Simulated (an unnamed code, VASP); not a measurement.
**One calculation of Sn, two programs**

```xyz
1
Lattice="-1.6608 1.7755 2.2898 1.7922 -1.7755 2.3869 1.6608 1.7755 -2.2898" Properties=species:S:1:pos:R:3 pbc="T T T"
Sn    0.0000    0.0000    0.0000
```

Change from the starting cell: strain +0.0562 x Voigt [0, 0, 0, 0, 1, 0], atoms carried along.

Alike in both runs: task single point; functional LDA; k mesh 20 × 20 × 20; occupations gaussian, width 0.15 eV; no spin polarisation.

|  | VASP | unnamed code |
| --- | --- | --- |
| version | VASP 6.6.1 | unnamed code |
| potentials or method | VASP PAW LDA potentials, release 64 (Sn_d) | scalar-relativistic, plane waves, PAW |
| plane-wave cutoff (eV) | 520 | 420 |
| valence electrons in the cell | 14 | 14 |

|  | VASP | unnamed code | unnamed code less VASP |
| --- | --- | --- | --- |
| gap on the k mesh at the Fermi level (eV) | none | none | - |
| pressure (GPa) | -4.7 | -4.7 | -0.01 |
| traceless stress, the component that is largest in VASP (GPa) | -0.60 | -0.60 | +0.004 |

LDA's correlation is that of Perdew and Zunger in VASP and of Perdew and Wang (1992) in the unnamed code. A gap of «none» marks a metal or a gap that the smearing closes.

How long it took:

|  | VASP | unnamed code |
| --- | --- | --- |
| wall time | not given | 17 s |
| run on | 1 core | 1 thread |
| processor | AMD EPYC 7R43 (Zen 3) | Intel Xeon 6975P-C (Granite Rapids) |
| launch command | `mpirun -np 1 vasp_std > vasp.out` | `dft run input.yaml --threads 1 --pin off --max-ram 2560MiB --backend cpu --events-out ev --progress --plain --runs-dir out` |

Each time is that of a single run on a shared host, so it is rough. A time includes anything else that the run computed. The unnamed code was a development build.
